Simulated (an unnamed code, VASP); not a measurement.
## Two plane-wave programs on Al2Cu

```
CELL_PARAMETERS angstrom
3.75930 0.00000 0.00000
0.00000 3.75930 0.00000
0.00000 0.00000 2.74610
ATOMIC_POSITIONS crystal
Al 0.50000 0.00000 0.50000
Al 0.00000 0.50000 0.50000
Cu 0.00000 0.00000 0.00000
```

Alike in both runs: task single point; functional LDA; k mesh 10 × 10 × 14; occupations gaussian, width 0.15 eV; no spin polarisation.

|  | VASP | unnamed code |
| --- | --- | --- |
| version | VASP 6.6.1 | unnamed code |
| potentials or method | VASP PAW LDA potentials, release 64 (Al, Cu), cutoff 520 eV | scalar-relativistic, plane waves, PAW |
| valence electrons in the cell | 17 | 25 |

```csv
,VASP,unnamed code,unnamed code less VASP
gap on the k mesh at the Fermi level (eV),none,none,-
pressure (GPa),26.9,26.8,-0.09
"traceless stress, the component that is largest in VASP (GPa)",-5.24,-5.30,-0.063
```

LDA's correlation is that of Perdew and Zunger in VASP and of Perdew and Wang (1992) in the unnamed code. A gap of «none» marks a metal or a gap that the smearing closes. VASP's potentials hold 17 valence electrons a cell and the unnamed code's 25, so a difference there can come from the potentials and not from the codes.

Cost of the runs:

- unnamed code: 9.3 s of wall time on 2 threads of an Arm Neoverse N1, started by `dft run input.yaml --threads 2 --pin off --max-ram 4096MiB --backend cpu --events-out ev --progress --plain --runs-dir out`.

Each run was timed once on a shared host, so it is rough. A run may also have computed things that aren't shown. The unnamed code was a development build. These times show the scale of the cost.
